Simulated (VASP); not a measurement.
# Si4O (I4/mmm) in VASP: notebook, part 2 of 2

VASP 6.6.1. The steps go on from the part before.

## 3. Single point, PBE

Input file INCAR:

```
ALGO     = Normal         # electronic algorithm
EDIFF    = 1E-6           # SCF threshold, eV
ENCUT    = 600            # plane-wave cutoff, eV
GGA      = PE             # functional
GGA_COMPAT= F            
ISIF     = 2              # what is computed and relaxed
ISMEAR   = 0              # smearing method
LASPH    = T              # aspherical terms in the spheres
LCHARG   = F              # write CHGCAR
LREAL    = F              # projectors in reciprocal space
LWAVE    = F              # write WAVECAR
NBANDS   = 33             # bands
NELM     = 120            # most SCF steps
PREC     = Accurate       # precision mode
SIGMA    = 0.2            # smearing width, eV
```

Input file KPOINTS:

```
k-points
0
Gamma
  6 6 6
```

Input file POSCAR:

```
Si4O
1.0
    0.0000000000      4.0027526915      0.0000000000
    2.0013763458      2.0013763458     -4.7167466419
   -6.0041290373      2.0013763458     -4.7167466419
Si O
8 2
Direct
    0.6573449004      0.0139826493      0.6713275498
    0.6573449004      0.5139826493      0.1713275498
    0.5000000000      0.5000000000      0.5000000000
    0.5000000000      0.0000000000      0.0000000000
    0.0000000000      0.2500000000      0.7500000000
    0.0000000000      0.7500000000      0.2500000000
    0.3426550996      0.4860173507      0.8286724502
    0.3426550996      0.9860173507      0.3286724502
    0.0000000000      0.5000000000      0.5000000000
    0.0000000000      0.0000000000      0.0000000000
```

Potentials or basis: VASP PAW PBE potentials, release 64 (Si, O).

On the command line:

```
$ cat potpaw_PBE.64/Si/POTCAR potpaw_PBE.64/O/POTCAR > POTCAR
$ mpirun -np 1 vasp_std > vasp.out
```

OUTCAR:

```text
EDIFF = 1E-6
   ENCUT = 600
   GGA = PE
   ISIF = 2
   ISMEAR = 0
   LASPH = T
   LREAL = F
   NELM = 120
   PREC = Accurate

 ion  position               nearest neighbor table
   1  0.657  0.014  0.671-   5 2.49   4 2.49   5 2.49   3 2.49   7 2.97
   2  0.657  0.514  0.171-   6 2.49   3 2.49   6 2.49   4 2.49   8 2.97
   3  0.500  0.500  0.500-   9 2.00   9 2.00   2 2.49   7 2.49   1 2.49   8 2.49   5 2.83   5 2.83
                             6 2.83   6 2.83
   4  0.500  0.000  0.000-  10 2.00  10 2.00   1 2.49   8 2.49   7 2.49   2 2.49   5 2.83   5 2.83
                             6 2.83   6 2.83
   5  0.000  0.250  0.750-   9 2.00  10 2.00   1 2.49   7 2.49   7 2.49   1 2.49   3 2.83   3 2.83
                             4 2.83   4 2.83
[... 1103 lines left out ...]

 VOLUME and BASIS-vectors are now :
 -----------------------------------------------------------------------------
  energy-cutoff  :      600.00
  volume of cell :      151.14
      direct lattice vectors                 reciprocal lattice vectors
     0.000000000  4.002752691  0.000000000     0.000000000  0.249828075  0.106005270
     2.001376346  2.001376346 -4.716746642     0.124914038  0.000000000 -0.159007905
    -6.004129037  2.001376346 -4.716746642    -0.124914038  0.000000000 -0.053002635

 POSITION                                       TOTAL-FORCE (eV/Angst)
 -----------------------------------------------------------------------------------
     -4.00275      4.00275     -3.23243         0.004063     -0.000000      0.010073
     -0.00000      4.00275     -3.23243         0.004063     -0.000000      0.010073
     -2.00138      4.00275     -4.71675         0.000000     -0.000000      0.000000
      0.00000      2.00138      0.00000         0.000000     -0.000000     -0.000000
     -4.00275      2.00138     -4.71675         0.000000      0.000000      0.000000
      0.00000      2.00138     -4.71675         0.000000      0.000000      0.000000
     -4.00275      4.00275     -6.20106        -0.004063      0.000000     -0.010073
      0.00000      4.00275     -6.20106        -0.004063      0.000000     -0.010073
     -2.00138      2.00138     -4.71675        -0.000000     -0.000000      0.000000
      0.00000      0.00000      0.00000         0.000000      0.000000      0.000000
 -----------------------------------------------------------------------------------
    total drift:                               -0.000000      0.000000     -0.000000

  FREE ENERGIE OF THE ION-ELECTRON SYSTEM (eV)
  ---------------------------------------------------
  free  energy   TOTEN  =       -53.1553750516 eV

  energy  without entropy=      -53.1037217095  energy(sigma->0) =      -53.12954838
```

OSZICAR:

```text
N       E                     dE             d eps       ncg     rms          rms(c)
DAV:   1     0.149949198948E+03    0.14995E+03   -0.20201E+04  4488   0.130E+03
DAV:   2    -0.409448539240E+02   -0.19089E+03   -0.17974E+03  5564   0.203E+02
DAV:   3    -0.555089038404E+02   -0.14564E+02   -0.14289E+02  5765   0.534E+01
DAV:   4    -0.557620179973E+02   -0.25311E+00   -0.25244E+00  5487   0.788E+00
DAV:   5    -0.557660985925E+02   -0.40806E-02   -0.40783E-02  5732   0.979E-01    0.126E+01
DAV:   6    -0.531718277483E+02    0.25943E+01   -0.12872E+01  5512   0.234E+01    0.687E+00
DAV:   7    -0.531706182622E+02    0.12095E-02   -0.19794E+00  5192   0.766E+00    0.314E+00
DAV:   8    -0.531814594352E+02   -0.10841E-01   -0.68884E-01  5450   0.440E+00    0.129E+00
DAV:   9    -0.531527709848E+02    0.28688E-01   -0.16108E-01  6334   0.263E+00    0.386E-01
DAV:  10    -0.531560462315E+02   -0.32752E-02   -0.32132E-02  5040   0.859E-01    0.291E-01
DAV:  11    -0.531554165442E+02    0.62969E-03   -0.20721E-03  5588   0.275E-01    0.994E-02
DAV:  12    -0.531553782865E+02    0.38258E-04   -0.72162E-04  5296   0.136E-01    0.196E-02
DAV:  13    -0.531553777360E+02    0.55052E-06   -0.51366E-05  5702   0.416E-02    0.112E-02
DAV:  14    -0.531553754262E+02    0.23098E-05   -0.82323E-06  5348   0.159E-02    0.537E-03
DAV:  15    -0.531553750516E+02    0.37459E-06   -0.12450E-06  3111   0.595E-03
   1 F= -.53155375E+02 E0= -.53129548E+02  d E =-.516533E-01
```

stdout:

```text
POSCAR found type information on POSCAR SiO
 POSCAR found :  2 types and      10 ions
 scaLAPACK will be used
 LDA part: xc-table for (Slater+PW92), standard interpolation
 POSCAR, INCAR and KPOINTS ok, starting setup
 FFT: planning ... GRIDC
 FFT: planning ... GRID_SOFT
 FFT: planning ... GRID
 WAVECAR not read
 entering main loop
```

It took 9.6 min on 1 thread of Oxide Virtual Turin-like, shared host; peak memory 0.45 GiB.

Results:

| Item | Value |
| --- | --- |
| Free energy | -53.1554 eV |
| Pressure | 0.0 GPa |
| Largest force | 0.011 eV/Å |
| Band gap on the k mesh | zero (bands 22 and 23 overlap by 1.15 eV) |

Forces on the atoms (eV/Å):
```
Si   0.004  0.000  0.010
Si   0.004  0.000  0.010
Si   0.000  0.000  0.000
Si   0.000  0.000  0.000
Si   0.000  0.000  0.000
Si   0.000  0.000  0.000
Si  -0.004  0.000 -0.010
Si  -0.004  0.000 -0.010
O    0.000  0.000  0.000
O    0.000  0.000  0.000
```

Stress tensor (GPa, compression positive):
```
 0.06  0.00  0.03
 0.00  0.04  0.00
 0.03  0.00 -0.09
```

Levels at points of the mesh, in eV from the Fermi level:
```csv
k point,band 18,band 19,band 20,band 21,band 22,band 23,band 24,band 25,band 26,band 27
"(0.00, 0.00, 0.00)",-1.44,-1.43,-0.62,-0.62,-0.40,0.21,0.40,0.49,0.89,2.19
"(0.50, 0.00, 0.00)",-2.38,-2.23,-2.15,-0.40,0.21,0.50,0.90,1.86,1.86,2.08
"(0.00, 0.50, 0.00)",-1.85,-1.48,-1.48,-0.10,-0.10,0.86,0.86,1.16,1.16,3.10
"(0.50, 0.50, 0.00)",-2.33,-1.69,-1.69,-1.42,-1.42,1.34,1.34,2.48,2.48,2.73
"(0.00, 0.00, 0.50)",-2.45,-1.51,-1.51,-1.41,-1.41,-0.01,-0.01,1.44,1.44,3.83
"(0.00, 0.50, 0.50)",-1.90,-0.44,-0.40,0.21,0.49,0.82,0.90,1.57,1.57,1.76
```

## 4. Single point, LDA

Input file INCAR:

```
SYSTEM = Si4O
ALGO = Normal ; EDIFF = 1E-6
ENCUT = 600 ; GGA = CA
GGA_COMPAT = .False. ; ISIF = 2
ISMEAR = 1 ; LASPH = .True.
LCHARG = .True. ; LELF = .True.
LREAL = .False. ; LVHAR = .True.
LWAVE = .False. ; NBANDS = 19
NELM = 120 ; PREC = Accurate
SIGMA = 0.1
```

Input file KPOINTS:

```
k-points
0
Gamma
  14 14 14
  0 0 0
```

Input file POSCAR:

```
Si4O
1.0
   -2.0013763458      2.0013763458      4.7167466419
    2.0013763458     -2.0013763458      4.7167466419
    2.0013763458      2.0013763458     -4.7167466419
Si O
4 1
Direct
    0.6573449004      0.6573449004      0.0000000000
    0.5000000000      0.0000000000      0.5000000000
    0.0000000000      0.5000000000      0.5000000000
    0.3426550996      0.3426550996      0.0000000000
    0.0000000000      0.0000000000      0.0000000000
```

Potentials or basis: VASP PAW LDA potentials, release 64 (Si, O).

On the command line:

```
$ cat potpaw_LDA.64/Si/POTCAR potpaw_LDA.64/O/POTCAR > POTCAR
$ mpirun -np 1 vasp_std > vasp.out
```

It took 18 min on 1 thread of Oxide Virtual Turin-like, shared host; peak memory 0.46 GiB.

It converged, with:

```
Free energy            : -29.9236 eV
Pressure               : -4.6 GPa
Largest force          : 0.118 eV/Å
Band gap on the k mesh : zero (bands 11 and 12 overlap by 1.43 eV)
```

Forces in eV/Å, atoms in the order of the input:
```
Si   0.000  0.000 -0.118
Si   0.000  0.000  0.000
Si   0.000  0.000  0.000
Si   0.000  0.000  0.118
O    0.000  0.000  0.000
```

Stress tensor (GPa, compression positive):
```
-5.10  0.00  0.00
 0.00 -5.10  0.00
 0.00  0.00 -3.74
```

Levels at points of the mesh, in eV from the Fermi level:
```tsv
k point	band 7	band 8	band 9	band 10	band 11	band 12	band 13	band 14	band 15	band 16
(0.00, 0.00, 0.00)	-3.96	-3.65	-1.44	-1.44	-0.63	-0.63	0.40	2.13	2.16	4.86
(0.50, 0.00, 0.00)	-5.43	-3.29	-2.40	-0.40	0.18	0.45	0.90	2.67	4.39	4.45
(0.50, 0.50, 0.00)	-4.28	-3.03	-2.38	-2.23	-2.18	1.82	1.84	2.08	5.73	5.90
(0.50, 0.50, 0.50)	-3.43	-1.91	-1.91	-0.47	0.80	1.56	1.56	1.75	2.37	3.96
```

Caveat: the cell stands under tension.

## 5. The runs side by side

```tsv
level	potentials or basis	cell	k mesh	smearing	gap on the mesh (eV)	pressure (GPa)	largest force (eV/Å)
PBE	VASP PAW PBE potentials, release 64 (Si, O)	a = 5.501 Å, angles 137.3, 137.3, 61.9°, 5 atoms, atomic positions A	14 × 14 × 14, shifted	gaussian 0.1 eV	none	0.0	0.01
PBE	VASP PAW PBE potentials, release 64 (Si, O)	a = 4.003, b = 5.501, c = 7.893 Å, angles 70.9, 75.3, 68.7°, 10 atoms, atomic positions B	6 × 6 × 6	gaussian 0.2 eV	none	0.0	0.01
LDA	VASP PAW LDA potentials, release 64 (Si, O)	a = 5.501 Å, angles 137.3, 137.3, 61.9°, 5 atoms, atomic positions A	14 × 14 × 14	methfessel-paxton 0.1 eV	none	-4.6	0.12
```

Alike in all rows: task single point; no spin polarisation; cutoff (eV) 600.

Caveats: the cell stands under tension (at least some runs).

Total energies depend on the potentials used, so only differences within one code and one set of settings carry meaning.
